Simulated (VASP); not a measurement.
# Sn3Ge13 (Cm) in VASP: further runs

The runs below take Sn3Ge13 through band structure, with PBEsol, r2SCAN.

Program: VASP 6.6.1. These are calculated values, not measurements. Logs are shortened: lines on timing, memory, paths and dates and some standing lists are left out, and cuts for length are marked.

**1. The cell of the first run**

It takes space group Cm (No. 8, monoclinic). The conventional cell has a = 14.330 Å, b = 8.269 Å, c = 8.271 Å, α = 90.00°, β = 125.16°, γ = 90.00°. Sn (site symmetry m) has 4 Ge at 2.60 to 2.62 Å within 3.4 Å. Within 3.4 Å of Sn (site symmetry m) lie 3 Ge at 2.57 to 2.59 Å and 1 Sn at 2.71 Å. Sn (site symmetry m) has 3 Ge at 2.59 to 2.60 Å and 1 Sn at 2.71 Å within 3.4 Å. Ge (site symmetry 1) has 3 Ge at 2.45 to 2.51 Å and 1 Sn at 2.60 Å within 3.2 Å. Ge (site symmetry 1) has 4 Ge at 2.47 to 2.55 Å within 3.3 Å. Ge (site symmetry m) has 4 Ge at 2.49 to 2.54 Å within 3.3 Å. Within 3.3 Å of Ge (site symmetry m) lie 3 Ge at 2.48 to 2.50 Å and 1 Sn at 2.59 Å. Within 3.2 Å of Ge (site symmetry 1) lie 2 Ge at 2.45 to 2.47 Å and 2 Sn at 2.57 to 2.60 Å.

**2. Band structure, PBEsol**

INCAR

```
SYSTEM = Sn3Ge13
ALGO = Fast
EDIFF = 1E-6
ENCUT = 520
GGA = PS
ICORELEVEL = 1
ISIF = 2
ISMEAR = 0
KPAR = 8
LASPH = .TRUE.
LCHARG = .FALSE.
LREAL = .FALSE.
LWAVE = .FALSE.
NBANDS = 126
NELM = 80
PREC = Accurate
SIGMA = 0.03
```

KPOINTS

```
k-points
0
G
  6 6 6
  0 0 0
```

POSCAR

```
Sn3Ge13                                 
1.0
    0.0026384065      5.8444952625     -5.8543062417
    5.8471336689      5.8471336689      0.0000000000
    5.8510483701     -0.0039147013     -5.8608474945
  Sn              Ge            
     3    13
Direct
     0.4999329636202001    0.9995085392922000    0.5010499577953930
     0.4868112964724239    0.5040190662021776    0.5051505711232280
     0.8888190462954282    0.3706841132567668    0.3698127271910312
     0.0039561372466129    0.9866842060168372    0.5046242621766798
     0.0039561372466129    0.5047353945598773    0.5046242621766798
     0.4990000650457856    0.9999456079239372    0.0000983095911319
     0.4990000650457856    0.5009560174391453    0.0000983095911319
     0.0011271406207315    0.9993304542335069    0.0002119509122548
     0.0043064481468605    0.5043767141865942    0.9869401234799510
     0.3660952478481891    0.3840439636902265    0.3651137936090146
     0.3660952478481891    0.8847469948525697    0.3651137936090146
     0.8886456916248856    0.8706503060408115    0.3700536962934986
     0.3701248415137688    0.3706734630812373    0.8885282323237567
     0.3701778702876882    0.8707528216967308    0.8883164863188502
     0.8759759005684260    0.3748888006349727    0.8751317619041920
     0.8759759005684260    0.8740035368924093    0.8751317619041920
```

KPOINTS_OPT

```
explicit points
6
Reciprocal
 0.0000000000  0.0000000000  0.0000000000 1
 0.3750000000  0.3750000000  0.7500000000 1
 0.5000000000  0.5000000000  0.5000000000 1
 0.6250000000  0.2500000000  0.6250000000 1
 0.5000000000  0.2500000000  0.7500000000 1
 0.5000000000  0.0000000000  0.5000000000 1
```

Potentials or basis: VASP PAW PBE potentials, release 64 (Sn_d, Ge_d).

Launch:

```
$ cat potpaw_PBE.64/Sn_d/POTCAR potpaw_PBE.64/Ge_d/POTCAR > POTCAR
$ mpirun -np 8 vasp_std > vasp.out
```

OUTCAR:

```text
SYSTEM = Sn3Ge13
   EDIFF = 1E-6
   ENCUT = 520
   GGA = PS
   ISIF = 2
   ISMEAR = 0
   LASPH = .TRUE.
   LREAL = .FALSE.
   NELM = 80
   PREC = Accurate

 ion  position               nearest neighbor table
   1  0.500  1.000  0.501-  11 2.60  10 2.60  14 2.62  12 2.62
   2  0.487  0.504  0.505-  10 2.57  11 2.57  13 2.59   3 2.71
   3  0.889  0.371  0.370-   9 2.59   5 2.60   4 2.60   2 2.71
   4  0.004  0.987  0.505-  11 2.45  12 2.47  16 2.51   3 2.60
   5  0.004  0.505  0.505-  10 2.45  12 2.47  15 2.51   3 2.60
   6  0.499  1.000  0.000-  11 2.47  14 2.50  13 2.51  16 2.55
[... 8 lines left out ...]
  15  0.876  0.375  0.875-   9 2.50   5 2.51   8 2.54   7 2.55
  16  0.876  0.874  0.875-   9 2.50   4 2.51   8 2.54   6 2.55

  LATTYP: Found a base centered monoclinic cell.
 ALAT       =    14.3299054197
 B/A-ratio  =     0.5770516618
 C/A-ratio  =     0.5771777994
 COS(beta)  =    -0.5758845099

  Lattice vectors:

 A1 = (  -5.8444952624,  -0.0026384064,  -5.8543062417)
 A2 = (   0.0026384065,   5.8444952625,  -5.8543062417)
 A3 = (   5.8484099636,  -5.8484099638,  -0.0065412528)

Analysis of symmetry for initial positions (statically):
=====================================================================
 Subroutine PRICEL returns:
 Original cell was already a primitive cell.

 Routine SETGRP: Setting up the symmetry group for a
 base centered monoclinic supercell.

 Subroutine GETGRP returns: Found  2 space group operations
 (whereof  2 operations were pure point group operations)
 out of a pool of  4 trial point group operations.

The static configuration has the point symmetry C_1h.

Analysis of symmetry for dynamics (positions and initial velocities):
=====================================================================
 Subroutine PRICEL returns:
 Original cell was already a primitive cell.

 Routine SETGRP: Setting up the symmetry group for a
 base centered monoclinic supercell.

 Subroutine GETGRP returns: Found  2 space group operations
 (whereof  2 operations were pure point group operations)
 out of a pool of  4 trial point group operations.

The dynamic configuration has the point symmetry C_1h.

 Subroutine INISYM returns: Found  2 space group operations
 (whereof  2 operations are pure point group operations),
 and found     1 'primitive' translations

----------------------------------------------------------------------------------------
[... 142 lines left out ...]
  volume/ion in A,a.u.               =      25.04       168.97
  Fermi-wavevector in a.u.,A,eV,Ry     =   1.348698  2.548669 24.748804  1.818986
  Thomas-Fermi vector in A             =   2.476345
   LORBIT       =      0    0 simple, 1 ext, 2 COOP (PROOUT), +10 PAW based schemes
   GGA     = PS    functional components
   LHFCALC =     F    Hartree Fock is set to
   AEXX    =    0.0000 exact exchange contribution
   IVDW    =     0    specifies the selected vdW correction
   LEPSILON=     F    determine dielectric tensor
   LRPA    =     F    only Hartree local field effects (RPA)
 non-spin polarized calculation
 RMM-DIIS sequential band-by-band and
 Gauss-broadening in eV      SIGMA  =   0.03
  energy-cutoff  :      520.00
  volume of cell :      400.62
 maximum number of plane-waves:     10849
 NGX is ok and might be reduce to    64
   NGX = 31   NGY = 31   NGZ = 31

 number of electron     223.9999961 magnetization

 Free energy of the ion-electron system (eV)
  ---------------------------------------------------
  ext. energy  EPLUGINS =         0.00000000
  ---------------------------------------------------
  free energy    TOTEN  =       -76.10551259 eV

  energy without entropy =      -76.10424664  energy(sigma->0) =      -76.10487962

 the core state eigenenergies are
   1-  1s -28997.8888  2s  -4369.4176  2p  -3921.0354  3s   -835.6242  3p   -689.1717
       3d   -463.8902  4s   -124.4882  4p    -80.2593
   2-  1s -28997.7163  2s  -4369.2586  2p  -3920.8749  3s   -835.4710  3p   -689.0184
       3d   -463.7368  4s   -124.3448  4p    -80.1172
   3-  1s -28997.7639  2s  -4369.3034  2p  -3920.9201  3s   -835.5131  3p   -689.0605
       3d   -463.7792  4s   -124.3823  4p    -80.1541
   4-  1s -10950.2002  2s  -1362.0106  2p  -1188.8750  3s   -158.8522  3p   -105.9790
[... 21 lines left out ...]
  15-  1s -10950.4171  2s  -1362.2011  2p  -1189.0687  3s   -159.0351  3p   -106.1615

  16-  1s -10950.4171  2s  -1362.2011  2p  -1189.0687  3s   -159.0351  3p   -106.1615

 E-fermi :   4.8905     XC(G=0):  -9.8302

 val. band max:        4.8882048499   @ k =   0.0000  -0.1667   0.1667
 cond. band min:       4.8942085495   @ k =  -0.1667   0.0000   0.1667
 fundamental gap:      0.0060036996
 Fermi energy:         4.8904701716

 k-point     1 :       0.0000    0.0000    0.0000
  band No.  band energies     occupation
      1     -19.9583      2.00000
      2     -19.9452      2.00000
      3     -19.9382      2.00000
      4     -19.9337      2.00000
      5     -19.9228      2.00000
      6     -19.9222      2.00000
[... 3037 lines left out ...]
    123       8.1029      0.00000
    124       8.3582      0.00000

 [... further k-points ...]

 [bands above 124 left out]

------------------------ aborting loop because EDIFF is reached ----------------------------------------

  FORCE on cell =-STRESS in cart. coord.  units (eV):
  Direction    XX          YY          ZZ          XY          YZ          ZX
  --------------------------------------------------------------------------------------
  -------------------------------------------------------------------------------------
  Total       -0.0999921     -0.0999921     -0.0882591     -0.0138483     -0.0024369      0.0024368
  in kB       -0.3998965     -0.3998965     -0.3529729     -0.0553834     -0.0097457      0.0097454
  external PRESSURE =      -0.3842553 kB  Pullay stress =       0.0000000 kB

 VOLUME and BASIS-vectors are now :
 -----------------------------------------------------------------------------
  energy-cutoff  :      520.00
  volume of cell :      400.62
      direct lattice vectors                 reciprocal lattice vectors
     0.002638406  5.844495262 -5.854306242    -0.085541112  0.085541112 -0.085455227
     5.847133669  5.847133669  0.000000000     0.085559720  0.085464248  0.085359582
     5.851048370 -0.003914701 -5.860847494     0.085445640 -0.085445640 -0.085263937

 POSITION                                       TOTAL-FORCE (eV/Angst)
 -----------------------------------------------------------------------------------
      8.77725      8.76415     -5.86334         0.000308     -0.000308      0.001453
      5.90401      5.79026     -5.81055         0.000769     -0.000769     -0.000363
      4.33358      7.36069     -7.37083         0.001647     -0.001647      0.001579
      8.72187      5.79042     -2.98069         0.001421     -0.000229     -0.003029
      5.90385      2.97240     -2.98069         0.000229     -0.001421     -0.003029
      5.84871      8.76322     -2.92188        -0.000965      0.001025     -0.001214
[... 8 lines left out ...]
      7.31477      7.30824    -10.25724         0.000549      0.000356     -0.002358
     10.23316     10.22663    -10.25724        -0.000356     -0.000549     -0.002358
 -----------------------------------------------------------------------------------
    total drift:                               -0.000634      0.000633      0.001884

  FREE ENERGIE OF THE ION-ELECTRON SYSTEM (eV)
  ---------------------------------------------------
  free  energy   TOTEN  =       -76.1055125889 eV

  energy  without entropy=      -76.1042466443  energy(sigma->0) =      -76.10487962
```

OSZICAR:

```text
N       E                     dE             d eps       ncg     rms          rms(c)
DAV:   1     0.356007670719E+04    0.35601E+04   -0.96692E+04 19678   0.453E+03
DAV:   2     0.829901345433E+03   -0.27302E+04   -0.26506E+04 17136   0.126E+03
[... 24 lines left out ...]
       N       E                     dE             ncg
DAV:   1     0.560640431384E+05   -0.17286E+05     1692
DAV:   2     0.397046115356E+05   -0.16359E+05     1512
DAV:   3     0.350486798538E+05   -0.46559E+04     1536
DAV:   4     0.343614870026E+05   -0.68719E+03     1700
DAV:   5     0.343217056150E+05   -0.39781E+02     1680
DAV:   6     0.343204003615E+05   -0.13053E+01     2216
DAV:   7     0.343203645910E+05   -0.35771E-01     2228
DAV:   8     0.343203637183E+05   -0.87271E-03     2248
DAV:   9     0.343203636800E+05   -0.38234E-04     2106
DAV:  10     0.343203636789E+05   -0.11171E-05     1048
DAV:  11     0.343203636788E+05   -0.95024E-07      970
```

Run time: 15 min. Hardware: 8 MPI ranks of Intel Xeon 6975P-C (Granite Rapids), shared host; peak memory 3.5 GiB.

What came out:

```
Free energy             : -76.1055 eV
Pressure                : 0.0 GPa
Largest force           : 0.006 eV/Å
Band gap along the path : zero within the smearing
```

Forces on the atoms (eV/Å):
```
Sn   0.000  0.000  0.001
Sn   0.001 -0.001  0.000
Sn   0.002 -0.002  0.002
Ge   0.001  0.000 -0.003
Ge   0.000 -0.001 -0.003
Ge  -0.001  0.001 -0.001
Ge  -0.001  0.001 -0.001
Ge   0.000  0.000 -0.003
Ge   0.001 -0.001 -0.006
Ge   0.000  0.001  0.006
Ge  -0.001  0.000  0.006
Ge   0.001 -0.001  0.002
Ge  -0.001  0.001  0.003
Ge  -0.002  0.002  0.002
Ge   0.001  0.000 -0.002
Ge   0.000 -0.001 -0.002
```

Levels at points of the mesh, in eV from the Fermi level:
```
           k point  band 109  band 110  band 111  band 112  band 113  band 114  band 115  band 116
(0.00, 0.00, 0.00)     -0.94     -0.82     -0.29     -0.17      0.08      0.17      0.17      0.20
(0.50, 0.00, 0.00)     -0.90     -0.89     -0.65     -0.53      0.21      0.54      1.13      1.21
(0.00, 0.50, 0.00)     -0.85     -0.83     -0.64     -0.54      0.22      0.43      1.19      1.21
(0.50, 0.50, 0.00)     -1.47     -1.39     -1.22     -1.09      0.89      0.95      1.58      1.70
(0.00, 0.00, 0.50)     -1.04     -1.03     -0.47     -0.46     -0.02      0.86      1.06      1.07
(0.50, 0.00, 0.50)     -1.63     -1.42     -1.07     -1.02      0.86      0.97      1.40      1.64
```

Core levels (eV, on the scale of the bands):
| atom | levels |
| --- | --- |
| 1 Sn | 1s -28997.9, 2s -4369.4, 2p -3921.0, 3s -835.6, 3p -689.2, 3d -463.9, 4s -124.5, 4p -80.3 |
| 2 Sn | 1s -28997.7, 2s -4369.3, 2p -3920.9, 3s -835.5, 3p -689.0, 3d -463.7, 4s -124.3, 4p -80.1 |
| 3 Sn | 1s -28997.8, 2s -4369.3, 2p -3920.9, 3s -835.5, 3p -689.1, 3d -463.8, 4s -124.4, 4p -80.2 |
| 4 Ge | 1s -10950.2, 2s -1362.0, 2p -1188.9, 3s -158.9, 3p -106.0 |
| 5 Ge | 1s -10950.2, 2s -1362.0, 2p -1188.9, 3s -158.9, 3p -106.0 |
| 6 Ge | 1s -10950.4, 2s -1362.2, 2p -1189.0, 3s -159.0, 3p -106.1 |

Caveat: the PAW data sets were made with another functional, which shifts forces and pressure a little; spin-orbit coupling is left out, which moves the levels of the heavy elements.

(Continued in part 2 of 2.)
